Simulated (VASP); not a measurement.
# HgH2 (P4mm) in VASP: single point with PBE

Aim: the single point of HgH2 with PBE.

All numbers are computed with VASP 6.6.1; they aren't measurements. Logs are shortened: lines on timing, memory, paths and dates and some standing lists are left out, and cuts for length are marked.

**1. The cell of the first run**

It takes space group P4mm (No. 99, tetragonal). The conventional cell has a = 2.970 Å, b = 2.970 Å, c = 5.375 Å, α = 90.00°, β = 90.00°, γ = 90.00°. Within 2.0 Å of Hg (site symmetry 4mm) lie 4 H at 1.54 Å. Within 2.0 Å of H (site symmetry 2mm) lie 2 Hg at 1.54 Å.

The cell was generated, and may not be a known phase.

**2. Single point, PBE**

INCAR

```
SYSTEM = HgH2
PREC = Accurate ; ENCUT = 500
EDIFF = 1E-6 ; ISMEAR = 0
SIGMA = 0.1 ; LREAL = .False.
LASPH = .True. ; NELM = 120
ALGO = Normal ; ISIF = 2
LWAVE = .False. ; LCHARG = .False.
GGA = PE ; NBANDS = 14
GGA_COMPAT = .False.
```

KPOINTS

```
Automatic mesh
0
Gamma
  6 6 4
  0 0 0
```

POSCAR

```
HgH2
1.0
    2.9701518800      0.0000000000      0.0000000000
    0.0000000000      2.9701518800      0.0000000000
    0.0000000000      0.0000000000      5.3746824800
Hg H
1 2
Direct
    0.5000000000      0.5000000000      0.7484472400
    0.5000000000      0.0000000000      0.8222872700
    0.0000000000      0.5000000000      0.8222872700
```

Potentials or basis: VASP PAW PBE potentials, release 64 (Hg, H).

Command:

```sh
> cat potpaw_PBE.64/Hg/POTCAR potpaw_PBE.64/H/POTCAR > POTCAR
> mpirun -np 1 vasp_std > vasp.out
```

OUTCAR:

```text
SYSTEM = HgH2
   PREC = Accurate
   ENCUT = 500
   EDIFF = 1E-6
   ISMEAR = 0
   LREAL = .False.
   LASPH = .True.
   NELM = 120
   ISIF = 2
   GGA = PE

 ion  position               nearest neighbor table
   1  0.500  0.500  0.748-   2 1.54   3 1.54   2 1.54   3 1.54
   2  0.500  0.000  0.822-   1 1.54   1 1.54
   3  0.000  0.500  0.822-   1 1.54   1 1.54

  LATTYP: Found a simple tetragonal cell.
 ALAT       =     2.9701518800
 C/A-ratio  =     1.8095648631

  Lattice vectors:

 A1 = (   2.9701518800,   0.0000000000,   0.0000000000)
 A2 = (   0.0000000000,   2.9701518800,   0.0000000000)
 A3 = (   0.0000000000,   0.0000000000,   5.3746824800)

Analysis of symmetry for initial positions (statically):
=====================================================================
 Subroutine PRICEL returns:
 Original cell was already a primitive cell.

 Routine SETGRP: Setting up the symmetry group for a
 simple tetragonal supercell.

 Subroutine GETGRP returns: Found  8 space group operations
 (whereof  8 operations were pure point group operations)
 out of a pool of 16 trial point group operations.

The static configuration has the point symmetry C_4v.

Analysis of symmetry for dynamics (positions and initial velocities):
=====================================================================
 Subroutine PRICEL returns:
 Original cell was already a primitive cell.

 Routine SETGRP: Setting up the symmetry group for a
 simple tetragonal supercell.

 Subroutine GETGRP returns: Found  8 space group operations
 (whereof  8 operations were pure point group operations)
 out of a pool of 16 trial point group operations.

The dynamic configuration has the point symmetry C_4v.

 Subroutine INISYM returns: Found  8 space group operations
 (whereof  8 operations are pure point group operations),
 and found     1 'primitive' translations

----------------------------------------------------------------------------------------

                                     Primitive cell

  volume of cell :      47.4144

  direct lattice vectors                    reciprocal lattice vectors
     2.970151880  0.000000000  0.000000000     0.336683119  0.000000000  0.000000000
     0.000000000  2.970151880  0.000000000     0.000000000  0.336683119  0.000000000
     0.000000000  0.000000000  5.374682480     0.000000000  0.000000000  0.186057503

  length of vectors
     2.970151880  2.970151880  5.374682480     0.336683119  0.336683119  0.186057503

  position of ions in fractional coordinates (direct lattice)
     0.500000000  0.500000000  0.748447240
     0.500000000  0.000000000  0.822287270
     0.000000000  0.500000000  0.822287270

  ion indices of the primitive-cell ions
   primitive index   ion index
                 1           1
                 2           2
                 3           3

----------------------------------------------------------------------------------------

 KPOINTS: Automatic mesh

Automatic generation of k-mesh.
 Grid dimensions read from file:
 generate k-points for:    6    6    4

 Generating k-lattice:

  Cartesian coordinates                     Fractional coordinates (reciprocal lattice)
     0.056113853  0.000000000  0.000000000     0.166666667  0.000000000  0.000000000
     0.000000000  0.056113853  0.000000000     0.000000000  0.166666667  0.000000000
     0.000000000  0.000000000  0.046514376     0.000000000  0.000000000  0.250000000

  Length of vectors
     0.056113853  0.056113853  0.046514376

  Shift w.r.t. Gamma in fractional coordinates (k-lattice)
     0.000000000  0.000000000  0.000000000

 Subroutine IBZKPT returns following result:
 ===========================================

 Found     30 irreducible k-points:

 Following reciprocal coordinates:
            Coordinates               Weight
  0.000000  0.000000  0.000000      1.000000
  0.166667  0.000000  0.000000      4.000000
  0.333333  0.000000  0.000000      4.000000
  0.500000  0.000000  0.000000      2.000000
  0.166667  0.166667  0.000000      4.000000
  0.333333  0.166667  0.000000      8.000000
[... 16 lines left out ...]
  0.333333  0.000000  0.500000      4.000000
  0.500000  0.000000  0.500000      2.000000
 [... further k-points ...]
   k-points           NKPTS =     30   k-points in BZ     NKDIM =     30   number of bands    NBANDS=     14
   number of dos      NEDOS =    301   number of ions     NIONS =      3
   total plane-waves  NPLWV =  23040
   dimension x,y,z NGX =    24 NGY =   24 NGZ =   40
   dimension x,y,z NGXF=    48 NGYF=   48 NGZF=   80
   ions per type =               1   2
   NGX,Y,Z   is equivalent  to a cutoff of  13.43, 13.43, 12.37 a.u.
   NGXF,Y,Z  is equivalent  to a cutoff of  26.87, 26.87, 24.75 a.u.
 SYSTEM =  HgH2
   PREC   = accura    normal or accurate (medium, high low for compatibility)
   ISTART =      0    job   : 0-new  1-cont  2-samecut
   ICHARG =      2    charge: 1-file 2-atom 10-const
   ISPIN  =      1    spin polarized calculation?
   LNONCOLLINEAR =      F non collinear calculations
   LSORBIT =      F    spin-orbit coupling
   LASPH  =      T    aspherical Exc in radial PAW
   ENCUT  =  500.0 eV  36.75 Ry    6.06 a.u.   5.42  5.42  9.80*2*pi/ulx,y,z
   NELM   =    120;   NELMIN=  2; NELMDL= -5     # of ELM steps
   EDIFF  = 0.1E-05   stopping-criterion for ELM
   LREAL  =      F    real-space projection
   EDIFFG = 0.1E-04   stopping-criterion for IOM
   NSW    =      0    number of steps for IOM
   IBRION =     -1    ionic relax: 0-MD 1-quasi-New 2-CG
   NFREE  =      0    steps in history (QN), initial steepest desc. (CG)
   ISIF   =      2    stress and relaxation
   ISYM   =      2    0-nonsym 1-usesym 2-fastsym
   POTIM  = 0.5000    time-step for ionic-motion
   TEBEG  =    0.0;   TEEND  =   0.0 temperature during run
   PSTRESS=    0.0 pullay stress
   NELECT =      14.0000    total number of electrons
   NUPDOWN=      -1.0000    fix difference up-down
   EMIN   =  10.00;   EMAX   =-10.00  energy-range for DOS
   EFERMI =   0.00;   METHOD = LEGACY
   ISMEAR =     0;   SIGMA  =   0.10  broadening in eV -4-tet -1-fermi 0-gaus
   EFERMI_NEDOS =   21; number of points for ismear=-14 and -15
   IALGO  =     38    algorithm
   IMIX   =      4    mixing-type and parameters
     AMIX     =   0.40;   BMIX     =  1.00
     AMIX_MAG =   1.60;   BMIX_MAG =  1.00
  volume/ion in A,a.u.               =      15.80       106.66
  Fermi-wavevector in a.u.,A,eV,Ry     =   1.090136  2.060059 16.169125  1.188397
  Thomas-Fermi vector in A             =   2.226354
   LORBIT       =      0    0 simple, 1 ext, 2 COOP (PROOUT), +10 PAW based schemes
   GGA     = PE    functional components
   LHFCALC =     F    Hartree Fock is set to
   AEXX    =    0.0000 exact exchange contribution
   IVDW    =     0    specifies the selected vdW correction
   LEPSILON=     F    determine dielectric tensor
   LRPA    =     F    only Hartree local field effects (RPA)
 non-spin polarized calculation
 Gauss-broadening in eV      SIGMA  =   0.10
  energy-cutoff  :      500.00
  volume of cell :       47.41
 maximum number of plane-waves:      1228
 NGX is ok and might be reduce to    24

 number of electron      13.9999999 magnetization

 Free energy of the ion-electron system (eV)
  ---------------------------------------------------
  ext. energy  EPLUGINS =         0.00000000
  ---------------------------------------------------
  free energy    TOTEN  =        -2.30336095 eV

  energy without entropy =       -2.30335679  energy(sigma->0) =       -2.30335887

 E-fermi :   0.7899     XC(G=0):  -7.6538

 val. band max:        0.5194931303   @ k =   0.1667   0.1667   0.2500
 cond. band min:       1.0477355164   @ k =   0.3333   0.0000   0.5000
 fundamental gap:      0.5282423861
 Fermi energy:         0.7899058940

 k-point     1 :       0.0000    0.0000    0.0000
  band No.  band energies     occupation
      1     -13.1382      2.00000
      2     -12.7422      2.00000
      3      -7.5884      2.00000
      4      -7.5884      2.00000
      5      -7.3740      2.00000
      6      -7.2892      2.00000
      7      -0.2527      2.00000
      8       3.8080      0.00000
      9       7.7035      0.00000
     10       9.8566      0.00000
     11       9.8566      0.00000
     12      14.2138      0.00000
     13      15.0671      0.00000
     14      16.1876      0.00000

 k-point     2 :       0.1667    0.0000    0.0000
  band No.  band energies     occupation
      1     -12.8716      2.00000
      2     -12.1585      2.00000
      3      -7.9385      2.00000
      4      -7.5918      2.00000
      5      -7.5520      2.00000
      6      -7.1551      2.00000
      7       0.4577      2.00000
      8       4.1845      0.00000
      9       4.5509      0.00000
     10       9.7014      0.00000
     11      10.6947      0.00000
     12      14.0500      0.00000
     13      14.7375      0.00000
     14      15.0708      0.00000

 k-point     3 :       0.3333    0.0000    0.0000
  band No.  band energies     occupation
      1     -12.6848      2.00000
      2     -10.3119      2.00000
      3      -8.1922      2.00000
      4      -7.9610      2.00000
      5      -7.5188      2.00000
      6      -6.8312      2.00000
      7      -0.3798      2.00000
      8       2.1223      0.00000
      9       5.3103      0.00000
     10       8.7891      0.00000
     11      10.6057      0.00000
     12      11.6442      0.00000
     13      12.8080      0.00000
     14      14.5830      0.00000
[... 324 lines left out ...]
 k-point    23 :       0.3333    0.0000    0.5000
  band No.  band energies     occupation
      1     -12.6832      2.00000
      2     -10.3117      2.00000
      3      -8.1963      2.00000
      4      -7.9610      2.00000
      5      -7.5196      2.00000
      6      -6.7601      2.00000
      7      -0.3495      2.00000
      8       1.0477      0.00027
      9       7.4428      0.00000
     10       9.0049      0.00000
     11      10.3237      0.00000
     12      11.3989      0.00000
     13      12.9495      0.00000
     14      15.1133      0.00000

 k-point    24 :       0.5000    0.0000    0.5000
  band No.  band energies     occupation
      1     -12.6035      2.00000
      2      -9.6186      2.00000
      3      -8.1398      2.00000
      4      -7.5073      2.00000
      5      -7.4972      2.00000
      6      -5.3086      2.00000
      7      -4.2516      2.00000
      8       2.3564      0.00000
      9       5.6707      0.00000
     10       9.1446      0.00000
     11      10.5859      0.00000
     12      12.6499      0.00000
     13      13.8058      0.00000
     14      14.5937      0.00000

 [... further k-points ...]

------------------------ aborting loop because EDIFF is reached ----------------------------------------

  FORCE on cell =-STRESS in cart. coord.  units (eV):
  Direction    XX          YY          ZZ          XY          YZ          ZX
  --------------------------------------------------------------------------------------
  -------------------------------------------------------------------------------------
  Total       17.0599626     17.0599626      1.2024397      0.0000000      0.0000000     -0.0000000
  in kB      576.4724125    576.4724125     40.6315841      0.0000000      0.0000000     -0.0000000
  external PRESSURE =     397.8588030 kB  Pullay stress =       0.0000000 kB

 VOLUME and BASIS-vectors are now :
 -----------------------------------------------------------------------------
  energy-cutoff  :      500.00
  volume of cell :       47.41
      direct lattice vectors                 reciprocal lattice vectors
     2.970151880  0.000000000  0.000000000     0.336683119  0.000000000  0.000000000
     0.000000000  2.970151880  0.000000000     0.000000000  0.336683119  0.000000000
     0.000000000  0.000000000  5.374682480     0.000000000  0.000000000  0.186057503

 POSITION                                       TOTAL-FORCE (eV/Angst)
 -----------------------------------------------------------------------------------
      1.48508      1.48508      4.02267         0.000000      0.000000     -3.304269
      1.48508      0.00000      4.41953         0.000000     -0.000000      1.652134
      0.00000      1.48508      4.41953         0.000000     -0.000000      1.652134
 -----------------------------------------------------------------------------------
    total drift:                                0.000000      0.000000      0.000082

  FREE ENERGIE OF THE ION-ELECTRON SYSTEM (eV)
  ---------------------------------------------------
  free  energy   TOTEN  =        -2.3033609477 eV

  energy  without entropy=       -2.3033567870  energy(sigma->0) =       -2.30335887
```

Wall time 11 s (1 thread of Intel Xeon 8481C, shared host); peak memory 0.17 GiB.

What came out:

```
Free energy            : -2.3034 eV
Pressure               : 39.8 GPa
Largest force          : 3.304 eV/Å
Band gap on the k mesh : zero (bands 7 and 8 overlap by 0.81 eV)
```

Forces on the atoms (eV/Å):
```
Hg   0.000  0.000 -3.304
H    0.000  0.000  1.652
H    0.000  0.000  1.652
```

Caveat: the stress differs along the axes, from 4 to 58 GPa; spin-orbit coupling is left out, which moves the levels of the heavy elements; forces of over 1 eV/Å act on the atoms, so gaps and moduli don't describe the material at rest.

The gap in the log of VASP goes by the Fermi energy; the results here count the filled bands.